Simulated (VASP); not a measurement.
# AlN in VASP: further runs

AlN is run at these levels: PBE+D3(BJ); tasks: single point.

Everything below comes from runs of VASP 6.6.1. Logs are shortened: lines on timing, memory, paths and dates and some standing lists are left out, and cuts for length are marked.

## 1. The cell of the first run

The cell holds a slab with vacuum, 4 atoms: a = 3.121 Å, b = 3.121 Å, c = 17.500 Å, α = 90.00°, β = 90.00°, γ = 120.00°.

## 2. Single point, PBE+D3(BJ) (layers slid over each other)

File INCAR:

```
SYSTEM = AlN
PREC = Accurate
ENCUT = 520
EDIFF = 1E-6
ISMEAR = 0
SIGMA = 0.05
LREAL = .False.
LASPH = .True.
NELM = 120
ALGO = Normal
ISIF = 2
LWAVE = .False.
LCHARG = .False.
LDIPOL = .True.
IDIPOL = 3
DIPOL = 0.5 0.5 0.409
GGA = PE
IVDW = 12
NBANDS = 16
GGA_COMPAT = .False.
NELMDL = -8
```

File KPOINTS:

```
Automatic mesh
0
Gamma
  9 9 1
  0 0 0
```

File POSCAR:

```
AlN
1.0
    3.1210850460      0.0000000000      0.0000000000
   -1.5605425230      2.7029389372      0.0000000000
    0.0000000000      0.0000000000     17.5000000000
Al N
2 2
Direct
    0.3333333333      0.6666666667      0.2571428571
    0.6666666667      0.6666666667      0.5600000000
    0.6666666667      0.3333333333      0.2571428571
    1.0000000000      0.3333333333      0.5600000000
```

Potentials or basis: VASP PAW PBE potentials, release 64 (Al, N).

Run with:

```console
> cat potpaw_PBE.64/Al/POTCAR potpaw_PBE.64/N/POTCAR > POTCAR
> mpirun -np 1 vasp_std > vasp.out
```

OUTCAR:

```text
SYSTEM = AlN
   PREC = Accurate
   ENCUT = 520
   EDIFF = 1E-6
   ISMEAR = 0
   LREAL = .False.
   LASPH = .True.
   NELM = 120
   ISIF = 2
   GGA = PE
   IVDW = 12
   NELMDL = -8
 IVDW          = 12

 ion  position               nearest neighbor table
   1  0.333  0.667  0.257-   3 1.80   3 1.80   3 1.80
   2  0.667  0.667  0.560-   4 1.80   4 1.80   4 1.80
   3  0.667  0.333  0.257-   1 1.80   1 1.80   1 1.80
   4  0.000  0.333  0.560-   2 1.80   2 1.80   2 1.80

  LATTYP: Found a hexagonal cell.
 ALAT       =     3.1210850460
 C/A-ratio  =     5.6070243976

  Lattice vectors:

 A1 = (   3.1210850460,   0.0000000000,   0.0000000000)
 A2 = (  -1.5605425230,   2.7029389372,   0.0000000000)
 A3 = (   0.0000000000,   0.0000000000,  17.5000000000)

Analysis of symmetry for initial positions (statically):
=====================================================================
 Subroutine PRICEL returns:
 Original cell was already a primitive cell.

 Routine SETGRP: Setting up the symmetry group for a
 hexagonal supercell.

 Subroutine GETGRP returns: Found  2 space group operations
 (whereof  1 operations were pure point group operations)
 out of a pool of 24 trial point group operations.

The static configuration has the point symmetry C_1 .
 The point group associated with its full space group is C_2 .

Analysis of symmetry for dynamics (positions and initial velocities):
=====================================================================
 Subroutine PRICEL returns:
 Original cell was already a primitive cell.

 Routine SETGRP: Setting up the symmetry group for a
 hexagonal supercell.

 Subroutine GETGRP returns: Found  2 space group operations
 (whereof  1 operations were pure point group operations)
 out of a pool of 24 trial point group operations.

The dynamic configuration has the point symmetry C_1 .
 The point group associated with its full space group is C_2 .

 Subroutine INISYM returns: Found  2 space group operations
 (whereof  1 operations are pure point group operations),
 and found     1 'primitive' translations

----------------------------------------------------------------------------------------

                                     Primitive cell

  volume of cell :     147.6318

  direct lattice vectors                    reciprocal lattice vectors
     3.121085046  0.000000000  0.000000000     0.320401394  0.184983831  0.000000000
    -1.560542523  2.702938937  0.000000000     0.000000000  0.369967662  0.000000000
[... 97 lines left out ...]
   TEBEG  =    0.0;   TEEND  =   0.0 temperature during run
   PSTRESS=    0.0 pullay stress
   NELECT =      16.0000    total number of electrons
   NUPDOWN=      -1.0000    fix difference up-down
   EMIN   =  10.00;   EMAX   =-10.00  energy-range for DOS
   EFERMI =   0.00;   METHOD = LEGACY
   ISMEAR =     0;   SIGMA  =   0.05  broadening in eV -4-tet -1-fermi 0-gaus
   EFERMI_NEDOS =   21; number of points for ismear=-14 and -15
   IALGO  =     38    algorithm
   IMIX   =      4    mixing-type and parameters
     AMIX     =   0.40;   BMIX     =  1.00
     AMIX_MAG =   1.60;   BMIX_MAG =  1.00
  volume/ion in A,a.u.               =      36.91       249.07
  Fermi-wavevector in a.u.,A,eV,Ry     =   0.780527  1.474983  8.288984  0.609223
  Thomas-Fermi vector in A             =   1.883857
   LORBIT       =      0    0 simple, 1 ext, 2 COOP (PROOUT), +10 PAW based schemes
   GGA     = PE    functional components
   LHFCALC =     F    Hartree Fock is set to
   AEXX    =    0.0000 exact exchange contribution
   IVDW    =    12    specifies the selected vdW correction
   LEPSILON=     F    determine dielectric tensor
   LRPA    =     F    only Hartree local field effects (RPA)
 non-spin polarized calculation
 Gauss-broadening in eV      SIGMA  =   0.05
  energy-cutoff  :      520.00
  volume of cell :      147.63
 maximum number of plane-waves:      4006
   NGX = 11   NGY = 11   NGZ = 65

 number of electron      15.9999999 magnetization

 dipolmoment           0.000000      0.000000     -0.000000 electrons x Angstroem

 Free energy of the ion-electron system (eV)
  ---------------------------------------------------
  ext. energy  EPLUGINS =         0.00000000
  ---------------------------------------------------
  free energy    TOTEN  =       -27.74076785 eV

  energy without entropy =      -27.74076785  energy(sigma->0) =      -27.74076785

 E-fermi :  -1.8637     XC(G=0):  -4.4435

 val. band max:       -2.0816024039   @ k =   0.3333   0.3333   0.0000
 cond. band min:       0.5285529593   @ k =   0.0000   0.0000   0.0000
 fundamental gap:      2.6101553632
 Fermi energy:        -1.8636511204

 k-point     1 :       0.0000    0.0000    0.0000
  band No.  band energies     occupation
      1     -15.7921      2.00000
      2     -15.7885      2.00000
      3      -4.4438      2.00000
      4      -4.2778      2.00000
      5      -2.8021      2.00000
      6      -2.8020      2.00000
[... 433 lines left out ...]
      3      -6.3825      2.00000
      4      -6.3773      2.00000
      5      -4.8632      2.00000
      6      -4.8586      2.00000
[... 8 lines left out ...]
     15       6.9340      0.00000
     16       7.2537      0.00000

 [... further k-points ...]

------------------------ aborting loop because EDIFF is reached ----------------------------------------

 vacuum level on the upper side and lower side of the slab       (xc-potential included)        -0.097        -0.090

 Edisp (eV)   -0.41813

 E8    (eV) :    -0.1653

  FORCE on cell =-STRESS in cart. coord.  units (eV):
  Direction    XX          YY          ZZ          XY          YZ          ZX
  --------------------------------------------------------------------------------------
  -------------------------------------------------------------------------------------
  Total      -0.06901    -0.07732    -0.23996     0.00000     0.00000     0.00941
  in kB      -0.74896    -0.83916    -2.60413     0.00000     0.00000     0.10209
  external pressure =       -1.40 kB  Pullay stress =        0.00 kB

 VOLUME and BASIS-vectors are now :
 -----------------------------------------------------------------------------
  energy-cutoff  :      520.00
  volume of cell :      147.63
      direct lattice vectors                 reciprocal lattice vectors
     3.121085046  0.000000000  0.000000000     0.320401394  0.184983831  0.000000000
    -1.560542523  2.702938937  0.000000000     0.000000000  0.369967662  0.000000000
     0.000000000  0.000000000 17.500000000     0.000000000  0.000000000  0.057142857

 POSITION                                       TOTAL-FORCE (eV/Angst)
 -----------------------------------------------------------------------------------
     -0.00000      1.80196      4.50000        -0.000705     -0.000592      0.032903
      1.04036      1.80196      9.80000         0.000705     -0.000592     -0.032903
      1.56054      0.90098      4.50000        -0.001075      0.000592      0.005495
     -0.52018      0.90098      9.80000         0.001075      0.000592     -0.005495
 -----------------------------------------------------------------------------------
    total drift:                               -0.000002      0.000278     -0.000013

  FREE ENERGIE OF THE ION-ELECTRON SYSTEM (eV)
  ---------------------------------------------------
  free  energy   TOTEN  =       -28.1588974822 eV

  energy  without entropy=      -28.1588974822  energy(sigma->0) =      -28.15889748

 vacuum level on the upper side and lower side of the slab         3.130         3.136
```

Wall time 68 s (1 thread of Intel Xeon Platinum 8488C (Sapphire Rapids), shared host); peak memory 0.28 GiB.

What came out:

```yaml
Free_energy: -28.1589 eV
Largest_force: 0.033 eV/Å
Band_gap_on_the_k_mesh: 2.61 eV (least direct gap 3.33 eV)
Dispersion_energy_per_atom: -0.105 eV
```

Forces on the atoms (eV/Å):
```
Al  -0.001 -0.001  0.033
Al   0.001 -0.001 -0.033
N   -0.001  0.001  0.005
N    0.001  0.001 -0.005
```

Caveat: the cell differs from its parent crystal (layers slid over each other).

## 3. Single point, PBE+D3(BJ) (layers slid over each other)

File INCAR:

```
PREC = Accurate
ENCUT = 520
EDIFF = 1E-6
ISMEAR = 0
SIGMA = 0.05
LREAL = F
LASPH = T
NELM = 120
ALGO = Normal
ISIF = 2
LWAVE = F
LCHARG = F
LDIPOL = T
IDIPOL = 3
DIPOL = 0.5 0.5 0.365
GGA = PE
IVDW = 12
NBANDS = 16
GGA_COMPAT = F
NELMDL = -8
```

File KPOINTS:

```
regular mesh
0
Gamma
  9 9 1
```

File POSCAR:

```
AlN
1.0
    3.1210850460      0.0000000000      0.0000000000
   -1.5605425230      2.7029389372      0.0000000000
    0.0000000000      0.0000000000     17.5000000000
Al N
2 2
Direct
    0.3333333333      0.6666666667      0.2571428571
    0.5000000000      0.6666666667      0.4725714286
    0.6666666667      0.3333333333      0.2571428571
    0.8333333333      0.3333333333      0.4725714286
```

Potentials or basis: VASP PAW PBE potentials, release 64 (Al, N).

Run with:

```console
> cat potpaw_PBE.64/Al/POTCAR potpaw_PBE.64/N/POTCAR > POTCAR
> mpirun -np 1 vasp_std > vasp.out
```

OUTCAR:

```text
PREC = Accurate
   ENCUT = 520
   EDIFF = 1E-6
   ISMEAR = 0
   LREAL = F
   LASPH = T
   NELM = 120
   ISIF = 2
   GGA = PE
   IVDW = 12
   NELMDL = -8
 IVDW          = 12

 ion  position               nearest neighbor table
   1  0.333  0.667  0.257-   3 1.80   3 1.80   3 1.80
   2  0.500  0.667  0.473-   4 1.80   4 1.80   4 1.80
   3  0.667  0.333  0.257-   1 1.80   1 1.80   1 1.80
   4  0.833  0.333  0.473-   2 1.80   2 1.80   2 1.80

  LATTYP: Found a hexagonal cell.
 ALAT       =     3.1210850460
 C/A-ratio  =     5.6070243976
[... 665 lines left out ...]
  --------------------------------------------------------------------------------------
  -------------------------------------------------------------------------------------
  Total      -0.15693    -0.23210    -0.03192     0.00000     0.00000     0.26524
  in kB      -1.70310    -2.51890    -0.34646     0.00000     0.00000     2.87857
  external pressure =       -1.52 kB  Pullay stress =        0.00 kB

 VOLUME and BASIS-vectors are now :
 -----------------------------------------------------------------------------
  energy-cutoff  :      520.00
  volume of cell :      147.63
      direct lattice vectors                 reciprocal lattice vectors
     3.121085046  0.000000000  0.000000000     0.320401394  0.184983831  0.000000000
    -1.560542523  2.702938937  0.000000000     0.000000000  0.369967662  0.000000000
     0.000000000  0.000000000 17.500000000     0.000000000  0.000000000  0.057142857

 POSITION                                       TOTAL-FORCE (eV/Angst)
 -----------------------------------------------------------------------------------
     -0.00000      1.80196      4.50000        -0.021766     -0.008011      0.052433
      0.52018      1.80196      8.27000         0.021766     -0.008011     -0.052433
      1.56054      0.90098      4.50000        -0.048522      0.008011     -0.052000
      2.08072      0.90098      8.27000         0.048522      0.008011      0.052000
 -----------------------------------------------------------------------------------
    total drift:                               -0.000002     -0.000045     -0.000008

  FREE ENERGIE OF THE ION-ELECTRON SYSTEM (eV)
  ---------------------------------------------------
  free  energy   TOTEN  =       -28.2295652224 eV

  energy  without entropy=      -28.2295652224  energy(sigma->0) =      -28.22956522

 vacuum level on the upper side and lower side of the slab         3.131         3.131
```

OSZICAR:

```text
N       E                     dE             d eps       ncg     rms          rms(c)
DAV:   1     0.950932381094E+02    0.95093E+02   -0.56826E+03   800   0.749E+02
DAV:   2    -0.197510426329E+02   -0.11484E+03   -0.10237E+03  1216   0.171E+02
DAV:   3    -0.349177685097E+02   -0.15167E+02   -0.15005E+02  1072   0.690E+01
[... 16 lines left out ...]
DAV:  20    -0.277151687880E+02   -0.77080E-04   -0.45580E-06   968   0.124E-02    0.325E-03
DAV:  21    -0.277152355132E+02   -0.66725E-04   -0.93707E-06   896   0.129E-02    0.331E-03
DAV:  22    -0.277152417744E+02   -0.62612E-05   -0.48804E-07   776   0.411E-03    0.768E-04
DAV:  23    -0.277152437045E+02   -0.19302E-05   -0.15044E-07   696   0.194E-03    0.110E-04
DAV:  24    -0.277152439584E+02   -0.25389E-06   -0.24839E-08   792   0.828E-04
   1 F= -.28229565E+02 E0= -.28229565E+02  d E =-.666501E-14
```

Wall time 88 s (1 thread of Intel Xeon Platinum 8488C (Sapphire Rapids), shared host); peak memory 0.28 GiB.

Results:

```yaml
Free_energy: -28.2296 eV
Largest_force: 0.072 eV/Å
Band_gap_on_the_k_mesh: 2.32 eV (least direct gap 3.21 eV)
Dispersion_energy_per_atom: -0.129 eV
```

Forces in eV/Å, atoms in the order of the input:
```
Al  -0.022 -0.008  0.052
Al   0.022 -0.008 -0.052
N   -0.049  0.008 -0.052
N    0.049  0.008  0.052
```

Caveat: the cell differs from its parent crystal (layers slid over each other).
